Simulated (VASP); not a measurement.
# LuPd in VASP: single point with r2SCAN

Aim: the single point of LuPd with r2SCAN.

Program: VASP 6.6.1. These are calculated values, not measurements. Logs are shortened: lines on timing, memory, paths and dates and some standing lists are left out, and cuts for length are marked.

### 1 The cell of the first run

The cell holds a slab with vacuum, 4 atoms: a = 3.483 Å, b = 3.571 Å, c = 22.429 Å, α = 90.00°, β = 90.00°, γ = 89.99°.

### 2 Single point, r2SCAN, collinear spin, ferromagnetic start

POSCAR

```
LuPd
1.0
   -3.4830550000      0.0000000000      0.0000000000
   -0.0005320000      3.5713360000      0.0000000000
    0.0000000000      0.0000000000    -22.4293276800
Pd Lu
2 2
Direct
    0.5054960000      0.5472320000      0.5366586700
    0.5289310000      0.5350030000      0.3789681100
    0.0161840000      0.0134100000      0.6210318900
    0.9902090000      0.0609350000      0.4563158700
```

INCAR.step1

```
SYSTEM = LuPd
PREC     = Accurate       ! precision mode
ENCUT    = 520            ! plane-wave cutoff, eV
ISMEAR   = -1             ! smearing method
SIGMA    = 0.1            ! smearing width, eV
LREAL    = .FALSE.        ! projectors in reciprocal space
LASPH    = .TRUE.         ! aspherical terms in the spheres
NELM     = 150            ! most SCF steps
ISPIN    = 2              ! spin polarisation
MAGMOM   = 1 1 0 0        ! initial moments
LMAXMIX  = 4              ! l up to which the mixer works
LDIPOL   = .TRUE.       
IDIPOL   = 3            
DIPOL    = 0.5 0.5 0.498
NBANDS   = 47             ! bands
EFIELD   = 0.164        
GGA      = PE             ! functional
ALGO     = Normal         ! electronic algorithm
EDIFF    = 1E-4           ! SCF threshold, eV
LWAVE    = .TRUE.         ! write WAVECAR
LCHARG   = .FALSE.        ! write CHGCAR
```

INCAR.step2

```
SYSTEM = LuPd
PREC     = Accurate       ! precision mode
ENCUT    = 520            ! plane-wave cutoff, eV
EDIFF    = 1E-6           ! SCF threshold, eV
ISMEAR   = -1             ! smearing method
SIGMA    = 0.1            ! smearing width, eV
LREAL    = .FALSE.        ! projectors in reciprocal space
LASPH    = .TRUE.         ! aspherical terms in the spheres
NELM     = 150            ! most SCF steps
ALGO     = Normal         ! electronic algorithm
ISIF     = 2              ! what is computed and relaxed
LWAVE    = .FALSE.        ! write WAVECAR
LCHARG   = .FALSE.        ! write CHGCAR
ISPIN    = 2              ! spin polarisation
MAGMOM   = 1 1 0 0        ! initial moments
LORBIT   = 11             ! projections on sites
LMAXMIX  = 4              ! l up to which the mixer works
LDIPOL   = .TRUE.       
IDIPOL   = 3            
DIPOL    = 0.5 0.5 0.498
METAGGA  = R2SCAN         ! meta-GGA
LMIXTAU  = .TRUE.       
NBANDS   = 47             ! bands
EFIELD   = 0.164        
ISTART   = 1
```

KPOINTS

```
regular mesh
0
G
  5 5 1
  0 0 0
```

Potentials or basis: VASP PAW PBE potentials, release 64 (Pd, Lu).

Run with:

```console
cat potpaw_PBE.64/Pd/POTCAR potpaw_PBE.64/Lu/POTCAR > POTCAR
cp INCAR.step1 INCAR
mpirun -np 1 vasp_std > vasp.out
cp INCAR.step2 INCAR
mpirun -np 1 vasp_std > vasp.out
```

OUTCAR:

```text
SYSTEM = LuPd
   PREC = Accurate
   ENCUT = 520
   EDIFF = 1E-6
   ISMEAR = -1
   LREAL = .FALSE.
   LASPH = .TRUE.
   NELM = 150
   ISIF = 2
   ISPIN = 2
   LORBIT = 11
   METAGGA = R2SCAN
   ISTART = 1

 ion  position               nearest neighbor table
   1  0.505  0.547  0.537-   4 3.02   3 3.04   4 3.08   4 3.08   3 3.09   4 3.14   3 3.18   3 3.22

   2  0.529  0.535  0.379-   4 2.91   4 3.02   4 3.07   4 3.17
   3  0.016  0.013  0.621-   1 3.04   1 3.09   1 3.18   1 3.22   4 3.70
   4  0.990  0.061  0.456-   2 2.91   1 3.02   2 3.02   2 3.07   1 3.08   1 3.08   1 3.14   2 3.17
                             3 3.70

  LATTYP: Found a simple monoclinic cell.
 ALAT       =     3.4830550000
 B/A-ratio  =     6.4395559875
 C/A-ratio  =     1.0253458644
 COS(beta)  =    -0.0001489639

  Lattice vectors:

 A1 = (  -3.4830550000,   0.0000000000,   0.0000000000)
 A2 = (   0.0000000000,   0.0000000000, -22.4293276800)
 A3 = (   0.0005320000,  -3.5713360000,   0.0000000000)

Analysis of symmetry for initial positions (statically):
=====================================================================
 Subroutine PRICEL returns:
 Original cell was already a primitive cell.

 Routine SETGRP: Setting up the symmetry group for a
 simple monoclinic supercell.

 Subroutine GETGRP returns: Found  1 space group operations
 (whereof  1 operations were pure point group operations)
 out of a pool of  4 trial point group operations.

The static configuration has the point symmetry C_1 .

Analysis of symmetry for dynamics (positions and initial velocities):
=====================================================================
 An external electric field (EFIELD) may reduce the allowed symmetry operations
 Subroutine PRICEL returns:
 Original cell was already a primitive cell.

 Routine SETGRP: Setting up the symmetry group for a
 simple monoclinic supercell.

 Subroutine GETGRP returns: Found  1 space group operations
 (whereof  1 operations were pure point group operations)
 out of a pool of  4 trial point group operations.

The dynamic configuration has the point symmetry C_1 .

Analysis of structural, dynamic, and magnetic symmetry:
=====================================================================
 Subroutine PRICEL returns:
 Original cell was already a primitive cell.

 Routine SETGRP: Setting up the symmetry group for a
 simple monoclinic supercell.

 Subroutine GETGRP returns: Found  1 space group operations
 (whereof  1 operations were pure point group operations)
 out of a pool of  4 trial point group operations.

The overall configuration has the point symmetry C_1 .

 Subroutine INISYM returns: Found  1 space group operations
 (whereof  1 operations are pure point group operations),
 and found     1 'primitive' translations

----------------------------------------------------------------------------------------

                                     Primitive cell

  volume of cell :     279.0020

  direct lattice vectors                    reciprocal lattice vectors
    -3.483055000  0.000000000  0.000000000    -0.287104281 -0.000042768  0.000000000
    -0.000532000  3.571336000  0.000000000     0.000000000  0.280007258  0.000000000
     0.000000000  0.000000000-22.429327680     0.000000000  0.000000000 -0.044584484

  length of vectors
     3.483055000  3.571336040 22.429327680     0.287104284  0.280007258  0.044584484

  position of ions in fractional coordinates (direct lattice)
     0.505496000  0.547232000  0.536658670
     0.528931000  0.535003000  0.378968110
     0.016184000  0.013410000  0.621031890
     0.990209000  0.060935000  0.456315870

  ion indices of the primitive-cell ions
   primitive index   ion index
                 1           1
                 2           2
                 3           3
                 4           4

[... 30 lines left out ...]
  0.400000  0.000000  0.000000      2.000000
  0.000000  0.200000  0.000000      2.000000
  0.200000  0.200000  0.000000      2.000000
  0.400000  0.200000  0.000000      2.000000
 -0.400000  0.200000  0.000000      2.000000
 -0.200000  0.200000  0.000000      2.000000
  0.000000  0.400000  0.000000      2.000000
  0.200000  0.400000  0.000000      2.000000
  0.400000  0.400000  0.000000      2.000000
 -0.400000  0.400000  0.000000      2.000000
 -0.200000  0.400000  0.000000      2.000000
   k-points           NKPTS =     13   k-points in BZ     NKDIM =     13   number of bands    NBANDS=     47
   number of dos      NEDOS =    301   number of ions     NIONS =      4
   total plane-waves  NPLWV = 131712
   dimension x,y,z NGX =    28 NGY =   28 NGZ =  168
   dimension x,y,z NGXF=    56 NGYF=   56 NGZF=  336
   ions per type =               2   2
   NGX,Y,Z   is equivalent  to a cutoff of  13.36, 13.03, 12.45 a.u.
   NGXF,Y,Z  is equivalent  to a cutoff of  26.73, 26.07, 24.90 a.u.
 SYSTEM =  LuPd
   PREC   = accura    normal or accurate (medium, high low for compatibility)
   ISTART =      1    job   : 0-new  1-cont  2-samecut
   ICHARG =      0    charge: 1-file 2-atom 10-const
   ISPIN  =      2    spin polarized calculation?
   LNONCOLLINEAR =      F non collinear calculations
   LSORBIT =      F    spin-orbit coupling
   LASPH  =      T    aspherical Exc in radial PAW
   ENCUT  =  520.0 eV  38.22 Ry    6.18 a.u.   6.48  6.64 41.70*2*pi/ulx,y,z
   NELM   =    150;   NELMIN=  2; NELMDL=  0     # of ELM steps
   EDIFF  = 0.1E-05   stopping-criterion for ELM
   LREAL  =      F    real-space projection
   EDIFFG = 0.1E-04   stopping-criterion for IOM
   NSW    =      0    number of steps for IOM
   IBRION =     -1    ionic relax: 0-MD 1-quasi-New 2-CG
   NFREE  =      0    steps in history (QN), initial steepest desc. (CG)
   ISIF   =      2    stress and relaxation
   ISYM   =      2    0-nonsym 1-usesym 2-fastsym
   POTIM  = 0.5000    time-step for ionic-motion
   TEBEG  =    0.0;   TEEND  =   0.0 temperature during run
   PSTRESS=    0.0 pullay stress
   NELECT =      70.0000    total number of electrons
   NUPDOWN=      -1.0000    fix difference up-down
   EMIN   =  10.00;   EMAX   =-10.00  energy-range for DOS
   EFERMI =   0.00;   METHOD = LEGACY
   ISMEAR =    -1;   SIGMA  =   0.10  broadening in eV -4-tet -1-fermi 0-gaus
   EFERMI_NEDOS =   21; number of points for ismear=-14 and -15
   IALGO  =     38    algorithm
   IMIX   =      4    mixing-type and parameters
     AMIX     =   0.40;   BMIX     =  1.00
     AMIX_MAG =   1.60;   BMIX_MAG =  1.00
  volume/ion in A,a.u.               =      69.75       470.70
  Fermi-wavevector in a.u.,A,eV,Ry     =   1.032536  1.951210 14.505579  1.066130
  Thomas-Fermi vector in A             =   2.166738
   LORBIT       =     11    0 simple, 1 ext, 2 COOP (PROOUT), +10 PAW based schemes
   METAGGA = R2SCAN    functional components
   LHFCALC =     F    Hartree Fock is set to
   AEXX    =    0.0000 exact exchange contribution
   IVDW    =     0    specifies the selected vdW correction
   LEPSILON=     F    determine dielectric tensor
   LRPA    =     F    only Hartree local field effects (RPA)
 spin polarized calculation
  energy-cutoff  :      520.00
  volume of cell :      279.00
 maximum number of plane-waves:      7567
 NGX is ok and might be reduce to    28
   NGX = 13   NGY = 13   NGZ = 83

 number of electron      69.9999998 magnetization       0.0014568

 dipolmoment           0.000000      0.000000     -0.052530 electrons x Angstroem

 Free energy of the ion-electron system (eV)
  ---------------------------------------------------
  ext. energy  EPLUGINS =         0.00000000
  ---------------------------------------------------
  free energy    TOTEN  =      -122.63787750 eV

  energy without entropy =     -122.53958589  energy(sigma->0) =     -122.58873169

 E-fermi :  -1.1592     XC(G=0):  -4.8290

 val. band max:       -1.1692369502   @ k =  -0.4000   0.4000   0.0000
 cond. band min:      -1.0361042330   @ k =   0.2000   0.4000   0.0000
 fundamental gap:      0.1331327172
 Fermi energy:        -1.1591750933

 spin component 1

 k-point     1 :       0.0000    0.0000    0.0000
  band No.  band energies     occupation
      1     -60.3449      1.00000
      2     -59.3211      1.00000
      3     -30.3673      1.00000
      4     -30.1870      1.00000
      5     -30.1492      1.00000
      6     -29.3276      1.00000
[... 639 lines left out ...]
     46       4.1012      0.00000
     47       4.5410      0.00000
 Fermi energy:        -1.1591750933

 spin component 2

 k-point     1 :       0.0000    0.0000    0.0000
  band No.  band energies     occupation
      1     -60.3448      1.00000
      2     -59.3211      1.00000
      3     -30.3671      1.00000
      4     -30.1868      1.00000
      5     -30.1491      1.00000
      6     -29.3276      1.00000
[... 639 lines left out ...]
     46       4.1117      0.00000
     47       4.5514      0.00000

------------------------ aborting loop because EDIFF is reached ----------------------------------------

 vacuum level on the upper side and lower side of the slab       (xc-potential included)        -1.433         1.412

  FORCE on cell =-STRESS in cart. coord.  units (eV):
  Direction    XX          YY          ZZ          XY          YZ          ZX
  --------------------------------------------------------------------------------------
  -------------------------------------------------------------------------------------
  Total       -6.5324955     -6.9377090     -6.6205584      0.0604936     -0.1393348      0.0238022
  in kB      -37.5130524    -39.8400030    -38.0187560      0.3473863     -0.8001343      0.1366851
  external PRESSURE =     -38.4572705 kB  Pullay stress =       0.0000000 kB

 VOLUME and BASIS-vectors are now :
 -----------------------------------------------------------------------------
  energy-cutoff  :      520.00
  volume of cell :      279.00
      direct lattice vectors                 reciprocal lattice vectors
    -3.483055000  0.000000000  0.000000000    -0.287104281 -0.000042768  0.000000000
    -0.000532000  3.571336000  0.000000000     0.000000000  0.280007258  0.000000000
     0.000000000  0.000000000-22.429327680     0.000000000  0.000000000 -0.044584484

 POSITION                                       TOTAL-FORCE (eV/Angst)
 -----------------------------------------------------------------------------------
     -1.76096      1.95435    -12.03689         0.035498      0.024449     -0.564866
     -1.84258      1.91068     -8.50000         0.103198      0.059724     -1.502370
     -0.05638      0.04789    -13.92933         0.015914      0.043670      1.322581
     -3.44898      0.21762    -10.23486        -0.154611     -0.127843      0.744654
 -----------------------------------------------------------------------------------
    total drift:                               -0.003391      0.013834      0.000558

  FREE ENERGIE OF THE ION-ELECTRON SYSTEM (eV)
  ---------------------------------------------------
  free  energy   TOTEN  =      -122.6378774980 eV

  energy  without entropy=     -122.5395858917  energy(sigma->0) =     -122.58873169

 vacuum level on the upper side and lower side of the slab         1.515         4.346

 total charge

# of ion       s       p       d       f       tot
--------------------------------------------------
    1        0.608   0.303   8.478   0.000   9.389
    2        0.486   0.138   8.612   0.000   9.236
    3        2.316   6.022   0.575  13.975  22.888
    4        2.266   6.059   0.642  13.992  22.958
--------------------------------------------------
tot          5.676  12.522  18.306  27.967  64.471

 magnetization (x)

# of ion       s       p       d       f       tot
--------------------------------------------------
    1       -0.000  -0.000   0.000   0.000   0.000
    2        0.000   0.000  -0.000   0.000  -0.000
    3       -0.000   0.000   0.000   0.000   0.000
    4       -0.000  -0.000   0.000  -0.000   0.000
--------------------------------------------------
tot          0.000   0.000   0.000   0.000   0.000
```

It took 29 min on 1 thread of AMD EPYC 9R45 (Zen 5), shared host; peak memory 0.63 GiB.

What came out:

```yaml
Free_energy: -122.6379 eV
Largest_force: 1.507 eV/Å
Band_gap_on_the_k_mesh: 0.13 eV, indirect (least direct gap 0.17 eV)
Net_moment: 0.00 μB per cell
Valence_electrons_inside_the_program's_atomic_spheres: Pd 9.39, 9.24; Lu 22.89, 22.96
```

Forces in eV/Å, atoms in the order of the input:
```
Pd   0.035  0.024 -0.565
Pd   0.103  0.060 -1.502
Lu   0.016  0.044  1.323
Lu  -0.155 -0.128  0.745
```

Caveat: the PAW data sets were made with another functional, which shifts forces and pressure a little; spin-orbit coupling is left out, which moves the levels of the heavy elements.
